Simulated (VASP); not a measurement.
# Br (Im-3m) in VASP: a series of runs

Br is run at these levels: PBE; tasks: single point, relaxation of cell and atoms.

Program: VASP 6.6.1. These are calculated values, not measurements. Logs are shortened: lines on timing, memory, paths and dates and some standing lists are left out, and cuts for length are marked.

**1. The cell of the first run**

The structure is cubic, space group Im-3m (No. 229). Conventional cell: a = 3.766 Å, b = 3.766 Å, c = 3.766 Å, α = 90.00°, β = 90.00°, γ = 90.00°. Br (site symmetry m-3m) has 14 Br at 3.26 to 3.77 Å within 4.3 Å.

**2. Single point, PBE**

File INCAR:

```
SYSTEM = Br
PREC     = Accurate       ! precision mode
ENCUT    = 520            ! plane-wave cutoff, eV
EDIFF    = 1E-6           ! SCF threshold, eV
ISMEAR   = -1             ! smearing method
SIGMA    = 0.05           ! smearing width, eV
LREAL    = .FALSE.        ! projectors in reciprocal space
LASPH    = .TRUE.         ! aspherical terms in the spheres
NELM     = 100            ! most SCF steps
ALGO     = Normal         ! electronic algorithm
ISIF     = 2              ! what is computed and relaxed
LWAVE    = .FALSE.        ! write WAVECAR
LCHARG   = .TRUE.         ! write CHGCAR
GGA      = PE             ! functional
LELF     = .TRUE.         ! ELF
LVHAR    = .TRUE.       
NBANDS   = 10             ! bands
```

File KPOINTS:

```
regular mesh
0
G
  20 20 20
  0 0 0
```

File POSCAR:

```
Br
1.0
   -1.8830685219      1.8830685219      1.8830685219
    1.8830685219     -1.8830685219      1.8830685219
    1.8830685219      1.8830685219     -1.8830685219
Br
1
Direct
    0.0000000000      0.0000000000      0.0000000000
```

Potentials or basis: VASP PAW PBE potentials, release 64 (Br).

Started as:

```console
cat potpaw_PBE.64/Br/POTCAR > POTCAR
mpirun -np 1 vasp_std > vasp.out
```

OUTCAR:

```text
SYSTEM = Br
   PREC = Accurate
   ENCUT = 520
   EDIFF = 1E-6
   ISMEAR = -1
   LREAL = .FALSE.
   LASPH = .TRUE.
   NELM = 100
   ISIF = 2
   GGA = PE

 ion  position               nearest neighbor table
   1  0.000  0.000  0.000-

  LATTYP: Found a body centered cubic cell.
 ALAT       =     3.7661370438

  Lattice vectors:

 A1 = (  -1.8830685219,   1.8830685219,   1.8830685219)
 A2 = (   1.8830685219,  -1.8830685219,   1.8830685219)
 A3 = (   1.8830685219,   1.8830685219,  -1.8830685219)

Analysis of symmetry for initial positions (statically):
=====================================================================
 Subroutine PRICEL returns:
 Original cell was already a primitive cell.

 Routine SETGRP: Setting up the symmetry group for a
 body centered cubic supercell.

 Subroutine GETGRP returns: Found 48 space group operations
 (whereof 48 operations were pure point group operations)
 out of a pool of 48 trial point group operations.

The static configuration has the point symmetry O_h .

Analysis of symmetry for dynamics (positions and initial velocities):
=====================================================================
 Subroutine PRICEL returns:
 Original cell was already a primitive cell.

 Routine SETGRP: Setting up the symmetry group for a
 body centered cubic supercell.

 Subroutine GETGRP returns: Found 48 space group operations
 (whereof 48 operations were pure point group operations)
 out of a pool of 48 trial point group operations.

The dynamic configuration has the point symmetry O_h .

 Subroutine INISYM returns: Found 48 space group operations
 (whereof 48 operations are pure point group operations),
 and found     1 'primitive' translations

----------------------------------------------------------------------------------------

                                     Primitive cell

  volume of cell :      26.7090

  direct lattice vectors                    reciprocal lattice vectors
    -1.883068522  1.883068522  1.883068522     0.000000000  0.265524060  0.265524060
     1.883068522 -1.883068522  1.883068522     0.265524060  0.000000000  0.265524060
     1.883068522  1.883068522 -1.883068522     0.265524060  0.265524060  0.000000000

  length of vectors
     3.261570354  3.261570354  3.261570354     0.375507727  0.375507727  0.375507727

  position of ions in fractional coordinates (direct lattice)
     0.000000000  0.000000000  0.000000000
[... 78 lines left out ...]
   EDIFFG = 0.1E-04   stopping-criterion for IOM
   NSW    =      0    number of steps for IOM
   IBRION =     -1    ionic relax: 0-MD 1-quasi-New 2-CG
   NFREE  =      0    steps in history (QN), initial steepest desc. (CG)
   ISIF   =      2    stress and relaxation
   ISYM   =      2    0-nonsym 1-usesym 2-fastsym
   POTIM  = 0.5000    time-step for ionic-motion
   TEBEG  =    0.0;   TEEND  =   0.0 temperature during run
   PSTRESS=    0.0 pullay stress
   NELECT =       7.0000    total number of electrons
   NUPDOWN=      -1.0000    fix difference up-down
   EMIN   =  10.00;   EMAX   =-10.00  energy-range for DOS
   EFERMI =   0.00;   METHOD = LEGACY
   ISMEAR =    -1;   SIGMA  =   0.05  broadening in eV -4-tet -1-fermi 0-gaus
   EFERMI_NEDOS =   21; number of points for ismear=-14 and -15
   IALGO  =     38    algorithm
   IMIX   =      4    mixing-type and parameters
     AMIX     =   0.40;   BMIX     =  1.00
     AMIX_MAG =   1.60;   BMIX_MAG =  1.00
  volume/ion in A,a.u.               =      26.71       180.24
  Fermi-wavevector in a.u.,A,eV,Ry     =   1.047662  1.979795 14.933709  1.097597
  Thomas-Fermi vector in A             =   2.182552
   LORBIT       =      0    0 simple, 1 ext, 2 COOP (PROOUT), +10 PAW based schemes
   GGA     = PE    functional components
   LHFCALC =     F    Hartree Fock is set to
   AEXX    =    0.0000 exact exchange contribution
   IVDW    =     0    specifies the selected vdW correction
   LEPSILON=     F    determine dielectric tensor
   LRPA    =     F    only Hartree local field effects (RPA)
 non-spin polarized calculation
  energy-cutoff  :      520.00
  volume of cell :       26.71
 maximum number of plane-waves:       736
   NGX = 13   NGY = 13   NGZ = 13

 number of electron       6.9999998 magnetization

 Free energy of the ion-electron system (eV)
  ---------------------------------------------------
  ext. energy  EPLUGINS =         0.00000000
  ---------------------------------------------------
  free energy    TOTEN  =        -1.01797940 eV

  energy without entropy =       -1.00034477  energy(sigma->0) =       -1.00916208

 E-fermi :   1.5273     XC(G=0):  -9.2424

 val. band max:        1.5228569767   @ k =  -0.2500   0.3000   0.1000
 cond. band min:       1.5300913903   @ k =   0.3500   0.2000  -0.0000
 fundamental gap:      0.0072344136
 Fermi energy:         1.5273409993

 k-point     1 :       0.0000    0.0000    0.0000
  band No.  band energies     occupation
      1     -13.7849      2.00000
      2       2.2451      0.00000
      3       2.2451      0.00000
      4       2.2451      0.00000
      5       9.3230      0.00000
      6      14.2021      0.00000
      7      14.2021      0.00000
      8      14.2021      0.00000
      9      16.8377      0.00000
     10      16.8377      0.00000
[... 287 lines left out ...]
 k-point    24 :       0.2500    0.1000    0.0000
  band No.  band energies     occupation
      1     -12.8852      2.00000
      2      -1.4239      2.00000
      3       1.0028      1.99994
      4       1.8749      0.00191
      5      10.4932      0.00000
      6      12.0343      0.00000
      7      14.1647      0.00000
      8      16.3826      0.00000
      9      18.0577      0.00000
     10      19.2555      0.00000

 [... further k-points ...]

------------------------ aborting loop because EDIFF is reached ----------------------------------------

  FORCE on cell =-STRESS in cart. coord.  units (eV):
  Direction    XX          YY          ZZ          XY          YZ          ZX
  --------------------------------------------------------------------------------------
  -------------------------------------------------------------------------------------
  Total        0.0074284      0.0074284      0.0074284     -0.0000000      0.0000000      0.0000000
  in kB        0.4455996      0.4455996      0.4455996     -0.0000000      0.0000000      0.0000000
  external PRESSURE =       0.4455996 kB  Pullay stress =       0.0000000 kB

 VOLUME and BASIS-vectors are now :
 -----------------------------------------------------------------------------
  energy-cutoff  :      520.00
  volume of cell :       26.71
      direct lattice vectors                 reciprocal lattice vectors
    -1.883068522  1.883068522  1.883068522     0.000000000  0.265524060  0.265524060
     1.883068522 -1.883068522  1.883068522     0.265524060  0.000000000  0.265524060
     1.883068522  1.883068522 -1.883068522     0.265524060  0.265524060  0.000000000

 POSITION                                       TOTAL-FORCE (eV/Angst)
 -----------------------------------------------------------------------------------
      0.00000      0.00000      0.00000        -0.000000     -0.000000      0.000000
 -----------------------------------------------------------------------------------
    total drift:                                0.000000      0.000000     -0.000000

  FREE ENERGIE OF THE ION-ELECTRON SYSTEM (eV)
  ---------------------------------------------------
  free  energy   TOTEN  =        -1.0179793967 eV

  energy  without entropy=       -1.0003447705  energy(sigma->0) =       -1.00916208
```

stdout:

```text
POSCAR found type information on POSCAR Br
 POSCAR found :  1 types and       1 ions
 scaLAPACK will be used
 LDA part: xc-table for (Slater+PW92), standard interpolation
 POSCAR, INCAR and KPOINTS ok, starting setup
 FFT: planning ... GRIDC
 FFT: planning ... GRID_SOFT
 FFT: planning ... GRID
 WAVECAR not read
 entering main loop
```

Wall time 16 s (1 thread of Intel Xeon Platinum 8488C (Sapphire Rapids), shared host); peak memory 0.18 GiB.

Results:

```
Free energy            : -1.0180 eV
Pressure               : 0.0 GPa
Band gap on the k mesh : zero (an odd number of electrons rules out a gap without spin polarisation)
```

Levels at points of the mesh, in eV from the Fermi level:
| k point | band 1 | band 2 | band 3 | band 4 | band 5 | band 6 | band 7 | band 8 |
| --- | --- | --- | --- | --- | --- | --- | --- | --- |
| (0.00, 0.00, 0.00) | -15.31 | 0.72 | 0.72 | 0.72 | 7.80 | 12.67 | 12.67 | 12.67 |
| (0.50, 0.00, 0.00) | -13.91 | -4.46 | -0.77 | 0.46 | 7.57 | 9.67 | 16.02 | 16.47 |
| (0.50, 0.50, 0.50) | -13.03 | -2.54 | -2.54 | -2.54 | 6.47 | 6.47 | 19.82 | 19.82 |

Caveat: an odd number of electrons without spin polarisation forces a metal; a magnetic or distorted state may lie lower.

**3. Relaxation of cell and atoms, PBE**

This run uses another cell than the first one, of 11.12 Å³/atom.

File INCAR:

```
PREC     = Accurate       # precision mode
ENCUT    = 600            # plane-wave cutoff, eV
EDIFF    = 1E-6           # SCF threshold, eV
ISMEAR   = -1             # smearing method
SIGMA    = 0.05           # smearing width, eV
LREAL    = F              # projectors in reciprocal space
LASPH    = T              # aspherical terms in the spheres
NELM     = 100            # most SCF steps
ALGO     = Normal         # electronic algorithm
ISIF     = 3              # what is computed and relaxed
LWAVE    = F              # write WAVECAR
LCHARG   = F              # write CHGCAR
GGA      = PE             # functional
IBRION   = 2              # ionic algorithm
NSW      = 100            # ionic steps
EDIFFG   = -0.005         # ionic threshold
```

File KPOINTS:

```
regular mesh
0
Gamma
  20 20 20
```

File POSCAR:

```
Br
1.0
   -1.4062500000      1.4062500000      1.4062500000
    1.4062500000     -1.4062500000      1.4062500000
    1.4062500000      1.4062500000     -1.4062500000
Br
1
Direct
    0.0000000000      0.0000000000      0.0000000000
```

Potentials or basis: VASP PAW PBE potentials, release 64 (Br).

Started as:

```console
cat potpaw_PBE.64/Br/POTCAR > POTCAR
mpirun -np 1 vasp_std > vasp.out
```

Run time: 95 s. Hardware: 1 thread of Intel Xeon Platinum 8488C (Sapphire Rapids), shared host; peak memory 0.14 GiB.

It converged, with:

- Free energy: -1.0130 eV
- Relaxed volume: 26.70 Å³/atom
- Relaxed cell: a = 3.261 Å, b = 3.261 Å, c = 3.261 Å, α = 109.47°, β = 109.47°, γ = 109.47°
- Space group after relaxing (to 0.1 Å): Im-3m (No. 229)
- Energy gained by relaxing: 4603.2 meV/atom
- Ionic steps: 27
- Pressure after relaxing: 0.0 GPa
- Band gap on the k mesh: zero (an odd number of electrons rules out a gap without spin polarisation)

The path:
| step | energy change (eV) | largest force (eV/Å) | pressure (GPa) | volume (Å³) |
| --- | --- | --- | --- | --- |
| 1 | 0.0000 | 0.0000 | 215.22 | 11.12 |
| 2 | -4.0236 | 0.0000 | -3.13 | 56.69 |
| 3 | -4.1167 | 0.0000 | -3.16 | 51.92 |
| 4 | -4.1954 | 0.0000 | -3.28 | 48.00 |
| 5 | -4.5951 | 0.0000 | 1.87 | 25.24 |
| 6 | -4.5808 | 0.0000 | -2.17 | 29.64 |
| 7 | -4.6028 | 0.0000 | -0.32 | 27.04 |
| 8 | -4.6031 | 0.0000 | 0.10 | 26.63 |
| 9 | -4.6031 | 0.0000 | 0.09 | 26.63 |
| 10 | -4.6031 | 0.0000 | 0.09 | 26.63 |
| 11 | -4.6031 | 0.0000 | 0.09 | 26.63 |
| 12 | -4.6031 | 0.0000 | 0.09 | 26.63 |
| 13 | -4.6031 | 0.0000 | 0.09 | 26.63 |
| 14 | -4.6031 | 0.0000 | 0.09 | 26.63 |
| 15 | -4.6031 | 0.0000 | 0.09 | 26.63 |
| 16 | -4.6031 | 0.0000 | 0.09 | 26.63 |
| 17 | -4.6031 | 0.0000 | 0.09 | 26.63 |
| 18 | -4.6031 | 0.0000 | 0.09 | 26.63 |
| 19 | -4.6031 | 0.0000 | 0.09 | 26.63 |
| 20 | -4.6031 | 0.0000 | 0.09 | 26.63 |
| 21 | -4.6031 | 0.0000 | 0.09 | 26.63 |
| 22 | -4.6031 | 0.0000 | 0.10 | 26.63 |
| 23 | -4.6031 | 0.0000 | 0.10 | 26.63 |
| 24 | -4.6031 | 0.0000 | 0.12 | 26.64 |
| 25 | -4.6032 | 0.0000 | 0.08 | 26.65 |
| 26 | -4.6032 | 0.0000 | 0.06 | 26.66 |
| 27 | -4.6032 | 0.0000 | 0.02 | 26.70 |

Final structure:
```
Br
1.0
    -1.88282    1.88282    1.88282
     1.88282   -1.88282    1.88282
     1.88282    1.88282   -1.88282
Br
1
Direct
  0.00000 0.00000 0.00000
```

Levels at points of the mesh, in eV from the Fermi level:
| k point | band 2 | band 3 | band 4 | band 5 | band 6 | band 7 |
| --- | --- | --- | --- | --- | --- | --- |
| (0.00, 0.00, 0.00) | 0.72 | 0.72 | 0.72 | 7.80 | 12.67 | 12.67 |
| (0.50, 0.00, 0.00) | -4.46 | -0.78 | 0.46 | 7.57 | 9.67 | 16.02 |
| (0.50, 0.50, 0.50) | -2.54 | -2.54 | -2.54 | 6.47 | 6.47 | 19.82 |

Caveat: the volume moved by over 15 % at a fixed basis, so the end points are rough; an odd number of electrons without spin polarisation forces a metal; a magnetic or distorted state may lie lower.

**4. Single point, PBE**

File INCAR:

```
  PREC = Accurate
  ENCUT = 500
  EDIFF = 1E-6
  ISMEAR = -1
  SIGMA = 0.05
  LREAL = F
  LASPH = T
  NELM = 120
  ALGO = Normal
  ISIF = 2
  LWAVE = F
  LCHARG = T
  GGA = PE
  LELF = T
  LVHAR = T
  NBANDS = 10
  GGA_COMPAT = F
```

KPOINTS is that of step 3.

File POSCAR:

```
Br
1.0
   -1.8830685219      1.8830685219      1.8830685219
    1.8830685219     -1.8830685219      1.8830685219
    1.8830685219      1.8830685219     -1.8830685219
Br
1
Direct
    0.0000000000      0.0000000000      0.0000000000
```

Started as:

```console
cat potpaw_PBE.64/Br/POTCAR > POTCAR
mpirun -np 1 vasp_std > vasp.out
```

Run time: 29 s. Hardware: 1 thread of Intel Xeon 8481C, shared host; peak memory 0.18 GiB.

Results (log left out):

- Free energy: -1.0180 eV
- Pressure: 0.0 GPa
- Band gap on the k mesh: zero (an odd number of electrons rules out a gap without spin polarisation)

Levels at points of the mesh, in eV from the Fermi level:
```tsv
k point	band 2	band 3	band 4	band 5	band 6	band 7
(0.00, 0.00, 0.00)	0.72	0.72	0.72	7.80	12.67	12.67
(0.50, 0.00, 0.00)	-4.46	-0.77	0.46	7.57	9.67	16.02
(0.50, 0.50, 0.50)	-2.54	-2.54	-2.54	6.47	6.47	19.82
```

Caveat: an odd number of electrons without spin polarisation forces a metal; a magnetic or distorted state may lie lower.

**5. Single point, PBE (27.78 Å³/atom)**

This run uses another cell than the first one, of 27.78 Å³/atom.

File INCAR:

```
ALGO     = Normal         # electronic algorithm
EDIFF    = 1E-6           # SCF threshold, eV
ENCUT    = 500            # plane-wave cutoff, eV
GGA      = PE             # functional
GGA_COMPAT= False        
ISIF     = 2              # what is computed and relaxed
ISMEAR   = -1             # smearing method
LASPH    = True           # aspherical terms in the spheres
LCHARG   = False          # write CHGCAR
LREAL    = False          # projectors in reciprocal space
LWAVE    = False          # write WAVECAR
NBANDS   = 10             # bands
NELM     = 120            # most SCF steps
PREC     = Accurate       # precision mode
SIGMA    = 0.05           # smearing width, eV
```

File KPOINTS:

```
k-points
0
Gamma
  20 20 20
```

File POSCAR:

```
Br
1.0
   -1.9078485810      1.9078485810      1.9078485810
    1.9078485810     -1.9078485810      1.9078485810
    1.9078485810      1.9078485810     -1.9078485810
Br
1
Direct
    0.0000000000      0.0000000000      0.0000000000
```

Started as:

```console
cat potpaw_PBE.64/Br/POTCAR > POTCAR
mpirun -np 1 vasp_std > vasp.out
```

Run time: 38 s. Hardware: 1 thread of Intel Xeon (Emerald Rapids), shared host; peak memory 0.18 GiB.

Results (log left out):

```
Free energy            : -1.0148 eV
Pressure               : -1.0 GPa
Band gap on the k mesh : zero (an odd number of electrons rules out a gap without spin polarisation)
```

Levels at points of the mesh, in eV from the Fermi level:
| k point | band 1 | band 2 | band 3 | band 4 | band 5 | band 6 | band 7 | band 8 |
| --- | --- | --- | --- | --- | --- | --- | --- | --- |
| (0.00, 0.00, 0.00) | -15.08 | 0.66 | 0.66 | 0.66 | 7.60 | 12.66 | 12.66 | 12.66 |
| (0.50, 0.00, 0.00) | -13.80 | -4.19 | -0.73 | 0.43 | 7.63 | 9.75 | 15.67 | 16.30 |
| (0.50, 0.50, 0.50) | -13.01 | -2.38 | -2.38 | -2.38 | 6.64 | 6.64 | 19.44 | 19.44 |

Caveat: an odd number of electrons without spin polarisation forces a metal; a magnetic or distorted state may lie lower.

**6. Overview**

```tsv
task	cell	cutoff (eV)	gap on the mesh (eV)	pressure (GPa)
single point	a = 3.262 Å, angles 109.5°, 1 atom	520	none	0.0
relaxation of cell and atoms	relaxed from a = 2.436 Å, angles 109.5°, 1 atom	600	none	0.0
single point	a = 3.262 Å, angles 109.5°, 1 atom	500	none	0.0
single point	a = 3.304 Å, angles 109.5°, 1 atom	500	none	-1.0
```

Alike in all rows: level PBE; potentials or basis VASP PAW PBE potentials, release 64 (Br); no spin polarisation; k mesh 20 × 20 × 20; smearing fermi-dirac 0.05 eV.

Caveats: an odd number of electrons without spin polarisation forces a metal; a magnetic or distorted state may lie lower; the volume moved by over 15 % at a fixed basis, so the end points are rough (at least some runs).

Total energies depend on the potentials used, so only differences within one code and one set of settings carry meaning.
